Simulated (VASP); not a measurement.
**Si: relaxation of cell and atoms with r2SCAN**

Si:

```
Si
1.0
     0.00000    2.66046    2.66046
     2.66046    0.00000    2.66046
     2.66046    2.66046    0.00000
Si
2
Direct
  0.75000 0.75000 0.75000
  0.50000 0.50000 0.50000
```

```
Program                : VASP 6.6.1
Task                   : relaxation of cell and atoms
Functional             : r2SCAN
Potentials or basis    : VASP PAW PBE potentials, release 64 (Si)
Cutoff                 : 550 eV
k mesh                 : 10 × 10 × 10
Occupations            : gaussian, width 0.01 eV
Spin                   : no spin polarisation
Target pressure        : 7.75 GPa
Dipole correction      : no
Further INCAR settings : ALGO = Normal; EDIFF = 1e-07; IBRION = 2; EDIFFG = -0.002; NSW = 80; ISIF = 3
```

```yaml
Relaxed_volume: 18.78 Å³/atom
Relaxed_cell: a = 3.759 Å, b = 3.759 Å, c = 3.759 Å, α = 60.00°, β = 60.00°, γ = 60.00°
Space_group_after_relaxing_to_0.1_Å: Fd-3m (No. 227)
Energy_change_on_relaxing_the_run_minimises_the_enthalpy: +2.3 meV/atom
Ionic_steps: 3
Pressure_after_relaxing: 7.8 GPa
Band_gap_on_the_k_mesh: 0.67 eV (least direct gap 2.78 eV)
```

Step by step:
```csv
step,energy change (eV),largest force (eV/Å),pressure (GPa),volume (Å³)
1,0.0000,0.0000,7.40,37.66
2,0.0110,0.0000,8.20,37.44
3,0.0046,0.0000,7.76,37.56
```

Final structure:
```cif
data_structure
_symmetry_space_group_name_H-M 'P 1'
_symmetry_Int_Tables_number 1
_cell_length_a 3.7592
_cell_length_b 3.7592
_cell_length_c 3.7592
_cell_angle_alpha 60.000
_cell_angle_beta 60.000
_cell_angle_gamma 60.000
_cell_volume 37.56
loop_
_atom_site_label
_atom_site_type_symbol
_atom_site_fract_x
_atom_site_fract_y
_atom_site_fract_z
_atom_site_occupancy
Si1 Si 0.75000 0.75000 0.75000 1
Si2 Si 0.50000 0.50000 0.50000 1
```

Levels at points of the mesh, in eV from the valence-band top:
```tsv
k point	band 1	band 2	band 3	band 4	band 5	band 6	band 7	band 8
(0.00, 0.00, 0.00)	-13.00	0.00	0.00	0.00	2.78	2.78	2.78	4.80
(0.50, 0.00, 0.00)	-10.37	-7.59	-1.33	-1.33	2.13	3.55	3.55	8.45
(0.50, 0.50, 0.00)	-8.38	-8.38	-3.19	-3.19	0.79	0.79	11.48	11.48
```

Wall time 3.2 min on 1 thread of Intel Xeon 8481C (shared host), peak memory 0.17 GiB.

Caveat: the cell is relaxed towards a set pressure, so the run minimises the enthalpy, not the energy; the PAW data sets were made with another functional, which shifts forces and pressure a little. A k mesh can miss the band edges.
